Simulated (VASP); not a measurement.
# LiHF2 (R3m) in VASP: notebook, part 2 of 2

VASP 6.6.1. Earlier steps stand in the parts before.

## 3. Single point, LDA (shortest bond scaled by 0.85)

Input file INCAR:

```
SYSTEM = LiHF2
ALGO = Normal ; EDIFF = 1E-7
ENCUT = 520 ; GGA = CA
ISIF = 2 ; ISMEAR = -1
LASPH = .True. ; LCHARG = .False.
LREAL = .False. ; LWAVE = .False.
NBANDS = 17 ; NELM = 60
PREC = Accurate ; SIGMA = 0.03
```

Input file KPOINTS:

```
k-points
0
Gamma
  8 8 8
  0 0 0
```

Input file POSCAR:

```
LiHF2
1.0
    1.4669835874      0.8469633691      4.3666887241
   -1.4669835874      0.8469633691      4.3666887241
    0.0000000000     -1.6939267382      4.3666887241
Li H F
1 1 2
Direct
    0.0000000000      0.0000000000      0.0000000000
    0.4934976410      0.4934976410      0.4934976410
    0.4198042390      0.4198042390      0.4198042390
    0.5866981200      0.5866981200      0.5866981200
```

Potentials or basis: VASP PAW LDA potentials, release 64 (Li_sv, H, F).

Run with:

```sh
> cat potpaw_LDA.64/Li_sv/POTCAR potpaw_LDA.64/H/POTCAR potpaw_LDA.64/F/POTCAR > POTCAR
> mpirun -np 1 vasp_std > vasp.out
```

OUTCAR:

```text
SYSTEM = LiHF2
   EDIFF = 1E-7
   ENCUT = 520
   GGA = CA
   ISIF = 2
   ISMEAR = -1
   LASPH = .True.
   LREAL = .False.
   NELM = 60
   PREC = Accurate

 ion  position               nearest neighbor table
   1  0.000  0.000  0.000-   4 1.99   4 1.99   4 1.99   3 2.04   3 2.04   3 2.04
   2  0.493  0.493  0.493-   3 0.97   4 1.22
   3  0.420  0.420  0.420-   2 0.97   1 2.04   1 2.04   1 2.04
   4  0.587  0.587  0.587-   2 1.22   1 1.99   1 1.99   1 1.99

  LATTYP: Found a trigonal (rhomboedric) cell.
 ALAT       =     4.6837333621
 COS(alpha) =     0.8038012759

  Lattice vectors:

 A1 = (   1.4669835874,   0.8469633691,   4.3666887241)
 A2 = (  -1.4669835874,   0.8469633691,   4.3666887241)
 A3 = (   0.0000000000,  -1.6939267382,   4.3666887241)

Analysis of symmetry for initial positions (statically):
=====================================================================
 Subroutine PRICEL returns:
 Original cell was already a primitive cell.

 Routine SETGRP: Setting up the symmetry group for a
 trigonal (rhombohedral) supercell.

 Subroutine GETGRP returns: Found  6 space group operations
 (whereof  6 operations were pure point group operations)
 out of a pool of 12 trial point group operations.

The static configuration has the point symmetry C_3v.

Analysis of symmetry for dynamics (positions and initial velocities):
=====================================================================
 Subroutine PRICEL returns:
 Original cell was already a primitive cell.

 Routine SETGRP: Setting up the symmetry group for a
 trigonal (rhombohedral) supercell.

 Subroutine GETGRP returns: Found  6 space group operations
 (whereof  6 operations were pure point group operations)
 out of a pool of 12 trial point group operations.

The dynamic configuration has the point symmetry C_3v.

 Subroutine INISYM returns: Found  6 space group operations
[... 118 lines left out ...]
   IALGO  =     38    algorithm
   IMIX   =      4    mixing-type and parameters
     AMIX     =   0.40;   BMIX     =  1.00
     AMIX_MAG =   1.60;   BMIX_MAG =  1.00
  volume/ion in A,a.u.               =       8.14        54.92
  Fermi-wavevector in a.u.,A,eV,Ry     =   1.343697  2.539218 24.565598  1.805520
  Thomas-Fermi vector in A             =   2.471750
   LORBIT       =      0    0 simple, 1 ext, 2 COOP (PROOUT), +10 PAW based schemes
   GGA     = CA    functional components
   LHFCALC =     F    Hartree Fock is set to
   AEXX    =    0.0000 exact exchange contribution
   IVDW    =     0    specifies the selected vdW correction
   LEPSILON=     F    determine dielectric tensor
   LRPA    =     F    only Hartree local field effects (RPA)
 non-spin polarized calculation
  energy-cutoff  :      520.00
  volume of cell :       32.55
 maximum number of plane-waves:       904
   NGX = 17   NGY = 17   NGZ = 17

 number of electron      18.0000000 magnetization

 Free energy of the ion-electron system (eV)
  ---------------------------------------------------
  ext. energy  EPLUGINS =         0.00000000
  ---------------------------------------------------
  free energy    TOTEN  =       -19.54186442 eV

  energy without entropy =      -19.54186442  energy(sigma->0) =      -19.54186442

 E-fermi :  -1.6632     XC(G=0):  -9.9571

 val. band max:       -2.4877628738   @ k =   0.5000   0.5000   0.5000
 cond. band min:       5.2866318242   @ k =   0.0000   0.0000   0.0000
 fundamental gap:      7.7743946980
 Fermi energy:        -1.6631535703

 k-point     1 :       0.0000    0.0000    0.0000
  band No.  band energies     occupation
      1     -42.3745      2.00000
      2     -24.5763      2.00000
      3     -21.7660      2.00000
      4      -9.1984      2.00000
      5      -3.9718      2.00000
      6      -3.9718      2.00000
[... 457 lines left out ...]
      4      -8.7898      2.00000
      5      -5.0633      2.00000
      6      -4.1501      2.00000
[... 9 lines left out ...]
     16      17.4893      0.00000
     17      20.0967      0.00000

 [... further k-points ...]

------------------------ aborting loop because EDIFF is reached ----------------------------------------

  FORCE on cell =-STRESS in cart. coord.  units (eV):
  Direction    XX          YY          ZZ          XY          YZ          ZX
  --------------------------------------------------------------------------------------
  -------------------------------------------------------------------------------------
  Total       -0.6673928     -0.6673928      4.1435119      0.0000000      0.0000000      0.0000000
  in kB      -32.8472271    -32.8472271    203.9322021      0.0000000      0.0000000      0.0000000
  external PRESSURE =      46.0792493 kB  Pullay stress =       0.0000000 kB

 VOLUME and BASIS-vectors are now :
 -----------------------------------------------------------------------------
  energy-cutoff  :      520.00
  volume of cell :       32.55
      direct lattice vectors                 reciprocal lattice vectors
     1.466983587  0.846963369  4.366688724     0.340835442  0.196781434  0.076335492
    -1.466983587  0.846963369  4.366688724    -0.340835442  0.196781434  0.076335492
     0.000000000 -1.693926738  4.366688724     0.000000000 -0.393562869  0.076335492

 POSITION                                       TOTAL-FORCE (eV/Angst)
 -----------------------------------------------------------------------------------
      0.00000      0.00000      0.00000         0.000000     -0.000000     -0.400715
      0.00000      0.00000      6.46485         0.000000      0.000000      3.316499
      0.00000      0.00000      5.49946         0.000000      0.000000     -4.317333
      0.00000      0.00000      7.68578         0.000000      0.000000      1.401548
 -----------------------------------------------------------------------------------
    total drift:                                0.000000      0.000000     -0.001914

  FREE ENERGIE OF THE ION-ELECTRON SYSTEM (eV)
  ---------------------------------------------------
  free  energy   TOTEN  =       -19.5418644153 eV

  energy  without entropy=      -19.5418644153  energy(sigma->0) =      -19.54186442
```

OSZICAR:

```text
N       E                     dE             d eps       ncg     rms          rms(c)
DAV:   1     0.774121410119E+02    0.77412E+02   -0.95876E+03  2218   0.104E+03
DAV:   2    -0.173061779932E+02   -0.94718E+02   -0.91604E+02  2903   0.250E+02
DAV:   3    -0.206800569161E+02   -0.33739E+01   -0.33583E+01  2695   0.433E+01
DAV:   4    -0.207547111560E+02   -0.74654E-01   -0.74603E-01  2585   0.716E+00
DAV:   5    -0.207564627915E+02   -0.17516E-02   -0.17515E-02  2559   0.926E-01    0.648E+00
DAV:   6    -0.196281770458E+02    0.11283E+01   -0.22975E+00  2242   0.133E+01    0.210E+00
DAV:   7    -0.195693820330E+02    0.58795E-01   -0.83803E-02  2689   0.253E+00    0.130E+00
DAV:   8    -0.195417111371E+02    0.27671E-01   -0.38348E-02  2627   0.200E+00    0.154E-01
DAV:   9    -0.195418096752E+02   -0.98538E-04   -0.31807E-03  2481   0.495E-01    0.748E-02
DAV:  10    -0.195418593487E+02   -0.49674E-04   -0.21288E-04  2555   0.155E-01    0.236E-02
DAV:  11    -0.195418647757E+02   -0.54270E-05   -0.30611E-05  2729   0.582E-02    0.109E-02
DAV:  12    -0.195418644173E+02    0.35843E-06   -0.43321E-06  2887   0.223E-02    0.508E-03
DAV:  13    -0.195418644144E+02    0.29354E-08   -0.11525E-06  2681   0.968E-03    0.906E-04
DAV:  14    -0.195418644153E+02   -0.96679E-09   -0.81047E-08  1421   0.305E-03
   1 F= -.19541864E+02 E0= -.19541864E+02  d E =-.504575E-13
```

Wall time 56 s (1 thread of Intel Xeon Platinum 8259CL at 2.50GHz (Skylake/Cascade Lake), shared host); peak memory 0.18 GiB.

Results:

```yaml
Free_energy: -19.5419 eV
Largest_force: 4.317 eV/Å
Band_gap_on_the_k_mesh: 7.77 eV (least direct gap 7.84 eV)
```

Forces on the atoms (eV/Å):
```
Li   0.000  0.000 -0.401
H    0.000  0.000  3.316
F    0.000  0.000 -4.317
F    0.000  0.000  1.402
```

Caveat: the cell differs from its parent crystal (shortest bond scaled by 0.85); the cutoff is under 1.25 times the usual one of these potentials, so pressure, stress and relaxed cells hold a basis-set (Pulay) error; forces of over 1 eV/Å act on the atoms, so gaps and moduli don't describe the material at rest. A k mesh can miss the band edges.
